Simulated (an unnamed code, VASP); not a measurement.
## MoS2: VASP beside the unnamed code

```
Mo S
1.0
     3.22746    0.00000    0.00000
    -1.61373    2.79507    0.00000
     0.00000    0.00000    6.31247
Mo S
1 2
Direct
  0.00000 0.00000 0.50000
  0.66667 0.33333 0.74468
  0.33333 0.66667 0.25532
```

Alike in both runs: task relaxation of cell and atoms; functional revPBE; dispersion D3(BJ); k mesh 9 × 9 × 4; occupations fermi-dirac, width 0.05 eV; no spin polarisation.

|  | VASP | unnamed code |
| --- | --- | --- |
| version | VASP 6.6.1 | unnamed code |
| potentials or method | VASP PAW PBE potentials, release 64 (Mo_sv, S) | unnamed-code PAW |
| plane-wave cutoff (eV) | 600 | 420 |
| valence electrons in the cell | 26 | 26 |

VASP gave:

| Property | Result |
| --- | --- |
| relaxed volume (Å³/atom) | 16.06 |
| relaxed cell length with the largest relative difference (Å) | 5.575 |

What did the unnamed code give for the same quantities?

Relaxed volume (Å³/atom): 16.05; relaxed cell length with the largest relative difference (Å): 5.572.

VASP's potentials were made for PBE, not for revPBE.

Noted on VASP's run: the volume moved by over 15 %. Noted on the unnamed code's run: the volume moved by over 15 %; the plane-wave basis is chosen anew once the cell has moved, so the energies of steps on either side of that aren't comparable.

How long it took:

|  | VASP | unnamed code |
| --- | --- | --- |
| wall time | not given | 37 s |
| run on | 1 core | 2 threads |
| processor | Intel Xeon Platinum 8488C (Sapphire Rapids) | Intel Xeon at 2.5 GHz (Skylake/Cascade Lake) |
| launch command | `mpirun -np 1 vasp_std > vasp.out` | `dft run input.yaml --threads 2 --pin off --max-ram 5632MiB --backend cpu --events-out ev --progress --plain --runs-dir out` |

Each time is that of a single run on a shared host, so it is rough. The unnamed code's time covers its whole relaxation, of 8 steps. The unnamed code was a development build. These times show the scale of the cost.
